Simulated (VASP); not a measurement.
Here is a VASP 6.6.1 calculation.

The input INCAR:

```
SYSTEM = Mg3Sb2
PREC = Accurate
ENCUT = 600
EDIFF = 1E-6
ISMEAR = -1
SIGMA = 0.05
LREAL = .False.
LASPH = .True.
NELM = 120
ALGO = Normal
ISIF = 2
LWAVE = .False.
LCHARG = .False.
GGA = PE
NBANDS = 16
GGA_COMPAT = .False.
```

The input KPOINTS:

```
Automatic mesh
0
Gamma
  7 7 4
  0 0 0
```

The input POSCAR:

```
Mg3Sb2
1.0
    4.5512473956      0.0000000000      0.0000000000
   -2.2756236978      3.9414958634      0.0000000000
    0.0000000000      0.0000000000      7.1953810854
Sb Mg
2 3
Direct
    0.6666666667      0.3333333333      0.7650000000
    0.3333333333      0.6666666667      0.2350000000
    0.0000000000      0.0000000000      0.0000000000
    0.6666666667      0.3333333333      0.3700000000
    0.3333333333      0.6666666667      0.6300000000
```

Potentials or basis: VASP PAW PBE potentials, release 64 (Sb, Mg).

Command:

```bash
$ cat potpaw_PBE.64/Sb/POTCAR potpaw_PBE.64/Mg/POTCAR > POTCAR
$ mpirun -np 1 vasp_std > vasp.out
```

Question: Predict the band gap on the k mesh.

Answer: 0.37 eV, indirect (least direct gap 1.28 eV).

Question: Estimate the largest force.

Answer: 0.569 eV/Å.

Question: What does it give for the pressure?

Answer: 2.0 GPa.

Forces on the atoms (eV/Å):
```
Sb   0.000  0.000  0.569
Sb   0.000  0.000 -0.569
Mg   0.000  0.000  0.000
Mg   0.000  0.000 -0.162
Mg   0.000  0.000  0.162
```

Caveat: spin-orbit coupling is left out, which moves the levels of the heavy elements. A k mesh can miss the band edges.

Run time: the PBE single point behind this (5 atoms in its input) took 32 s of wall time on one MPI rank of Intel Xeon 6975P-C (Granite Rapids). The host was shared with other jobs, which can slow a run.
